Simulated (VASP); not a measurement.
# Fe (P6_3/mmc) in VASP: single point with PBEsol

Aim: the single point of Fe with PBEsol.

All numbers are computed with VASP 6.6.1; they aren't measurements. Logs are shortened: lines on timing, memory, paths and dates and some standing lists are left out, and cuts for length are marked.

## Step 1: The cell of the first run

Symmetry: P6_3/mmc, No. 194, hexagonal system. Conventional cell: a = 2.434 Å, b = 2.434 Å, c = 3.765 Å, α = 90.00°, β = 90.00°, γ = 120.00°. Within 3.1 Å of Fe (site symmetry -6m2) lie 12 Fe at 2.35 to 2.43 Å.

This isn't the form of Fe at room conditions, which is bcc.

## Step 2: Single point, PBEsol (strain -0.0200 x Voigt [0, 0, 1, 0, 0, 0])

INCAR reads:

```
PREC = Accurate ; ENCUT = 690
EDIFF = 1E-6 ; ISMEAR = 0
SIGMA = 0.15 ; LREAL = F
LASPH = T ; NELM = 120
ALGO = Normal ; ISIF = 2
LWAVE = F ; LCHARG = F
GGA = PS ; NBANDS = 23
GGA_COMPAT = F
```

KPOINTS reads:

```
Automatic mesh
0
Gamma
  24 24 12
```

POSCAR reads:

```
Fe
1.0
    2.4341575853      0.0000000000      0.0000000000
   -1.2170787927      2.1080423057      0.0000000000
    0.0000000000      0.0000000000      3.7650957806
Fe
2
Direct
    0.3333333333      0.6666666667      0.2500000000
    0.6666666667      0.3333333333      0.7500000000
```

Potentials or basis: VASP PAW PBE potentials, release 64 (Fe_sv).

On the command line:

```sh
$ cat potpaw_PBE.64/Fe_sv/POTCAR > POTCAR
$ mpirun -np 1 vasp_std > vasp.out
```

OUTCAR:

```text
PREC = Accurate
   ENCUT = 690
   EDIFF = 1E-6
   ISMEAR = 0
   LREAL = F
   LASPH = T
   NELM = 120
   ISIF = 2
   GGA = PS

 ion  position               nearest neighbor table
   1  0.333  0.667  0.250-   2 2.35   2 2.35   2 2.35   2 2.35   2 2.35   2 2.35
   2  0.667  0.333  0.750-   1 2.35   1 2.35   1 2.35   1 2.35   1 2.35   1 2.35

  LATTYP: Found a hexagonal cell.
 ALAT       =     2.4341575853
 C/A-ratio  =     1.5467756908

  Lattice vectors:

 A1 = (   2.4341575853,   0.0000000000,   0.0000000000)
 A2 = (  -1.2170787927,   2.1080423057,   0.0000000000)
 A3 = (   0.0000000000,   0.0000000000,   3.7650957806)

Analysis of symmetry for initial positions (statically):
=====================================================================
 Subroutine PRICEL returns:
 Original cell was already a primitive cell.

 Routine SETGRP: Setting up the symmetry group for a
 hexagonal supercell.

 Subroutine GETGRP returns: Found 24 space group operations
 (whereof 12 operations were pure point group operations)
 out of a pool of 24 trial point group operations.

The static configuration has the point symmetry D_3d.
 The point group associated with its full space group is D_6h.

Analysis of symmetry for dynamics (positions and initial velocities):
=====================================================================
 Subroutine PRICEL returns:
 Original cell was already a primitive cell.

 Routine SETGRP: Setting up the symmetry group for a
 hexagonal supercell.

 Subroutine GETGRP returns: Found 24 space group operations
 (whereof 12 operations were pure point group operations)
 out of a pool of 24 trial point group operations.

The dynamic configuration has the point symmetry D_3d.
 The point group associated with its full space group is D_6h.

 Subroutine INISYM returns: Found 24 space group operations
 (whereof 12 operations are pure point group operations),
 and found     1 'primitive' translations

----------------------------------------------------------------------------------------

                                     Primitive cell

  volume of cell :      19.3199

  direct lattice vectors                    reciprocal lattice vectors
     2.434157585  0.000000000  0.000000000     0.410819746  0.237186891  0.000000000
    -1.217078793  2.108042306  0.000000000     0.000000000  0.474373781  0.000000000
     0.000000000  0.000000000  3.765095781     0.000000000  0.000000000  0.265597493

  length of vectors
     2.434157585  2.434157585  3.765095781     0.474373781  0.474373781  0.265597493

  position of ions in fractional coordinates (direct lattice)
     0.333333333  0.666666667  0.250000000
     0.666666667  0.333333333  0.750000000

  ion indices of the primitive-cell ions
   primitive index   ion index
                 1           1
                 2           2

----------------------------------------------------------------------------------------

 KPOINTS: Automatic mesh

Automatic generation of k-mesh.
 Grid dimensions read from file:
 generate k-points for:   24   24   12

 Generating k-lattice:

  Cartesian coordinates                     Fractional coordinates (reciprocal lattice)
     0.017117489  0.009882787  0.000000000     0.041666667 -0.000000000  0.000000000
     0.000000000  0.019765574  0.000000000     0.000000000  0.041666667  0.000000000
     0.000000000  0.000000000  0.022133124     0.000000000  0.000000000  0.083333333

  Length of vectors
     0.019765574  0.019765574  0.022133124

  Shift w.r.t. Gamma in fractional coordinates (k-lattice)
     0.000000000  0.000000000  0.000000000

 Subroutine IBZKPT returns following result:
 ===========================================

 Found    427 irreducible k-points:

 Following reciprocal coordinates:
            Coordinates               Weight
  0.000000  0.000000  0.000000      1.000000
  0.041667 -0.000000  0.000000      6.000000
  0.083333 -0.000000  0.000000      6.000000
  0.125000  0.000000  0.000000      6.000000
  0.166667  0.000000  0.000000      6.000000
  0.208333 -0.000000  0.000000      6.000000
[... 16 lines left out ...]
  0.416667  0.041667  0.000000     12.000000
  0.458333  0.041667  0.000000     12.000000
 [... further k-points ...]
   k-points           NKPTS =    427   k-points in BZ     NKDIM =    427   number of bands    NBANDS=     23
   number of dos      NEDOS =    301   number of ions     NIONS =      2
   total plane-waves  NPLWV =  18432
   dimension x,y,z NGX =    24 NGY =   24 NGZ =   32
   dimension x,y,z NGXF=    48 NGYF=   48 NGZF=   64
   ions per type =               2
   NGX,Y,Z   is equivalent  to a cutoff of  16.39, 16.39, 14.13 a.u.
   NGXF,Y,Z  is equivalent  to a cutoff of  32.78, 32.78, 28.26 a.u.
 SYSTEM =  unknown system
   PREC   = accura    normal or accurate (medium, high low for compatibility)
   ISTART =      0    job   : 0-new  1-cont  2-samecut
   ICHARG =      2    charge: 1-file 2-atom 10-const
   ISPIN  =      1    spin polarized calculation?
   LNONCOLLINEAR =      F non collinear calculations
   LSORBIT =      F    spin-orbit coupling
   LASPH  =      T    aspherical Exc in radial PAW
   ENCUT  =  690.0 eV  50.71 Ry    7.12 a.u.   5.21  5.21  8.06*2*pi/ulx,y,z
   NELM   =    120;   NELMIN=  2; NELMDL= -5     # of ELM steps
   EDIFF  = 0.1E-05   stopping-criterion for ELM
   LREAL  =      F    real-space projection
   EDIFFG = 0.1E-04   stopping-criterion for IOM
   NSW    =      0    number of steps for IOM
   IBRION =     -1    ionic relax: 0-MD 1-quasi-New 2-CG
   NFREE  =      0    steps in history (QN), initial steepest desc. (CG)
   ISIF   =      2    stress and relaxation
   ISYM   =      2    0-nonsym 1-usesym 2-fastsym
   POTIM  = 0.5000    time-step for ionic-motion
   TEBEG  =    0.0;   TEEND  =   0.0 temperature during run
   PSTRESS=    0.0 pullay stress
   NELECT =      32.0000    total number of electrons
   NUPDOWN=      -1.0000    fix difference up-down
   EMIN   =  10.00;   EMAX   =-10.00  energy-range for DOS
   EFERMI =   0.00;   METHOD = LEGACY
   ISMEAR =     0;   SIGMA  =   0.15  broadening in eV -4-tet -1-fermi 0-gaus
   EFERMI_NEDOS =   21; number of points for ismear=-14 and -15
   IALGO  =     38    algorithm
   IMIX   =      4    mixing-type and parameters
     AMIX     =   0.40;   BMIX     =  1.00
     AMIX_MAG =   1.60;   BMIX_MAG =  1.00
  volume/ion in A,a.u.               =       9.66        65.19
  Fermi-wavevector in a.u.,A,eV,Ry     =   1.936973  3.660347 51.047193  3.751863
  Thomas-Fermi vector in A             =   2.967670
   LORBIT       =      0    0 simple, 1 ext, 2 COOP (PROOUT), +10 PAW based schemes
   GGA     = PS    functional components
   LHFCALC =     F    Hartree Fock is set to
   AEXX    =    0.0000 exact exchange contribution
   IVDW    =     0    specifies the selected vdW correction
   LEPSILON=     F    determine dielectric tensor
   LRPA    =     F    only Hartree local field effects (RPA)
 non-spin polarized calculation
 Gauss-broadening in eV      SIGMA  =   0.15
  energy-cutoff  :      690.00
  volume of cell :       19.32
 maximum number of plane-waves:       810
 NGX is ok and might be reduce to    24

 number of electron      32.0000024 magnetization

 Free energy of the ion-electron system (eV)
  ---------------------------------------------------
  ext. energy  EPLUGINS =         0.00000000
  ---------------------------------------------------
  free energy    TOTEN  =       -18.12733429 eV

  energy without entropy =      -18.10136003  energy(sigma->0) =      -18.11434716

 E-fermi :  14.7449     XC(G=0): -14.9838

 val. band max:       14.7397095500   @ k =   0.2917   0.0000   0.2500
 cond. band min:      14.7460524649   @ k =   0.1667   0.1250   0.1667
 fundamental gap:      0.0063429149
 Fermi energy:        14.7449059291

 k-point     1 :       0.0000    0.0000    0.0000
  band No.  band energies     occupation
      1     -72.3241      2.00000
      2     -72.1393      2.00000
      3     -38.8734      2.00000
      4     -38.2097      2.00000
      5     -38.2097      2.00000
      6     -38.0795      2.00000
[... 15 lines left out ...]
     22      36.2421      0.00000
     23      40.1301      0.00000

 k-point     2 :       0.0417   -0.0000    0.0000
  band No.  band energies     occupation
      1     -72.3220      2.00000
      2     -72.1386      2.00000
      3     -38.8691      2.00000
      4     -38.2174      2.00000
      5     -38.2125      2.00000
      6     -38.0878      2.00000
[... 15 lines left out ...]
     22      36.0663      0.00000
     23      39.2902      0.00000

 k-point     3 :       0.0833   -0.0000    0.0000
  band No.  band energies     occupation
      1     -72.3159      2.00000
      2     -72.1367      2.00000
      3     -38.8564      2.00000
      4     -38.2409      2.00000
      5     -38.2207      2.00000
      6     -38.1125      2.00000
[... 15 lines left out ...]
     22      35.3905      0.00000
     23      38.1268      0.00000

 k-point     4 :       0.1250    0.0000    0.0000
  band No.  band energies     occupation
      1     -72.3061      2.00000
      2     -72.1338      2.00000
      3     -38.8357      2.00000
      4     -38.2784      2.00000
      5     -38.2336      2.00000
      6     -38.1513      2.00000
[... 15 lines left out ...]
     22      34.0779      0.00000
     23      37.4742      0.00000

 k-point     5 :       0.1667    0.0000    0.0000
  band No.  band energies     occupation
      1     -72.2931      2.00000
      2     -72.1302      2.00000
      3     -38.8078      2.00000
      4     -38.3273      2.00000
      5     -38.2504      2.00000
      6     -38.2010      2.00000
[... 434 lines left out ...]
 k-point    22 :       0.3750    0.0417    0.0000
  band No.  band energies     occupation
      1     -72.2001      2.00000
      2     -72.1186      2.00000
      3     -38.6372      2.00000
      4     -38.5827      2.00000
      5     -38.4981      2.00000
      6     -38.3512      2.00000
[... 15 lines left out ...]
     22      26.6307      0.00000
     23      30.6505      0.00000

 k-point    23 :       0.4167    0.0417    0.0000
  band No.  band energies     occupation
      1     -72.1883      2.00000
      2     -72.1200      2.00000
      3     -38.6689      2.00000
      4     -38.5490      2.00000
      5     -38.5255      2.00000
      6     -38.3614      2.00000
[... 15 lines left out ...]
     22      26.9581      0.00000
     23      30.2054      0.00000

 k-point    24 :       0.4583    0.0417    0.0000
  band No.  band energies     occupation
      1     -72.1816      2.00000
      2     -72.1213      2.00000
      3     -38.6853      2.00000
      4     -38.5396      2.00000
      5     -38.5290      2.00000
      6     -38.3667      2.00000
[... 15 lines left out ...]
     22      27.2445      0.00000
     23      29.9457      0.00000

 [... further k-points ...]

------------------------ aborting loop because EDIFF is reached ----------------------------------------

  FORCE on cell =-STRESS in cart. coord.  units (eV):
  Direction    XX          YY          ZZ          XY          YZ          ZX
  --------------------------------------------------------------------------------------
  -------------------------------------------------------------------------------------
  Total       -0.0070337     -0.0070337      1.3727593      0.0000000      0.0000000     -0.0000000
  in kB       -0.5832952     -0.5832952    113.8415833      0.0000000      0.0000000     -0.0000000
  external PRESSURE =      37.5583310 kB  Pullay stress =       0.0000000 kB

 VOLUME and BASIS-vectors are now :
 -----------------------------------------------------------------------------
  energy-cutoff  :      690.00
  volume of cell :       19.32
      direct lattice vectors                 reciprocal lattice vectors
     2.434157585  0.000000000  0.000000000     0.410819746  0.237186891  0.000000000
    -1.217078793  2.108042306  0.000000000     0.000000000  0.474373781  0.000000000
     0.000000000  0.000000000  3.765095781     0.000000000  0.000000000  0.265597493

 POSITION                                       TOTAL-FORCE (eV/Angst)
 -----------------------------------------------------------------------------------
     -0.00000      1.40536      0.94127         0.000000     -0.000000      0.000000
      1.21708      0.70268      2.82382        -0.000000      0.000000      0.000000
 -----------------------------------------------------------------------------------
    total drift:                                0.000000     -0.000000      0.000000

  FREE ENERGIE OF THE ION-ELECTRON SYSTEM (eV)
  ---------------------------------------------------
  free  energy   TOTEN  =       -18.1273342949 eV

  energy  without entropy=      -18.1013600329  energy(sigma->0) =      -18.11434716
```

It took 5.8 min on 1 thread of Intel Xeon Platinum 8259CL at 2.50GHz (Skylake/Cascade Lake), shared host; peak memory 0.32 GiB.

Results:

- Free energy: -18.1273 eV
- Pressure: 3.8 GPa
- Band gap on the k mesh: zero (bands 16 and 17 overlap by 2.09 eV)

Stress tensor (GPa, compression positive):
```
-0.06  0.00  0.00
 0.00 -0.06  0.00
 0.00  0.00 11.38
```

Levels at points of the mesh, in eV from the Fermi level:
```
           k point  band 14  band 15  band 16  band 17  band 18  band 19
(0.00, 0.00, 0.00)    -1.27    -1.27    -1.03    -1.03     0.73     0.79
(0.50, 0.00, 0.00)    -1.57    -1.07     0.82     1.10     1.25     2.81
(0.00, 0.00, 0.50)    -1.99    -1.99    -1.99     0.38     0.38     0.38
(0.50, 0.00, 0.50)    -0.77     0.06     0.06     1.00     1.00     2.54
```

Caveat: the cell differs from its parent crystal (strain -0.0200 x Voigt [0, 0, 1, 0, 0, 0]); the stress differs along the axes, from -0 to 11 GPa; the PAW data sets were made with another functional, which shifts forces and pressure a little; the run has no spin polarisation. Spin polarisation is off, so any magnetic state and its effect on volume and gap are missing.
